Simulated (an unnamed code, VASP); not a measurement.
**La in VASP and in the unnamed code**

```xyz
6
Lattice="3.7458 0.0000 0.0000 -1.8729 3.2440 0.0000 0.0000 0.0000 18.2415" Properties=species:S:1:pos:R:3 pbc="T T T"
La    1.8729    1.0813   16.7448
La    0.0000    0.0000    4.5604
La    1.8729    1.0813   10.6174
La    0.0000    2.1627    7.6240
La    0.0000    0.0000   13.6811
La    0.0000    2.1627    1.4967
```

Alike in both runs: functional PBE; k mesh 12 × 12 × 2; occupations gaussian, width 0.1 eV; no spin polarisation.

The unnamed code relaxed the structure, and its values are those at the end. VASP's run is a single point on that final structure, the one shown.

|  | VASP | unnamed code |
| --- | --- | --- |
| version | VASP 6.6.1 | unnamed code |
| potentials or method | VASP PAW PBE potentials, release 64 (La) | scalar-relativistic, plane waves, PAW |
| plane-wave cutoff (eV) | 520 | 420 |
| valence electrons in the cell | 66 | 66 |

VASP gave:

```
gap on the k mesh at the Fermi level (eV) : none
pressure (GPa)                            : 0.1
```

Task: What did the unnamed code give for the same quantities?

Result: gap on the k mesh at the Fermi level (eV): none; pressure (GPa): 0.0.

A gap of «none» marks a metal or a gap that the smearing closes.

Neither program's run includes spin-orbit coupling.

Run times:

- unnamed code: 179 s of wall time on 1 thread of an Intel Xeon at 2.5 GHz (Skylake/Cascade Lake), started by `dft run input.yaml --threads 1 --pin off --max-ram 2560MiB --backend cpu --events-out ev --progress --plain --runs-dir out`.

Each time is that of a single run on a shared host, so it is rough. The unnamed code's time covers its whole relaxation, of 4 steps. The unnamed code was a development build. These times show the scale of the cost.
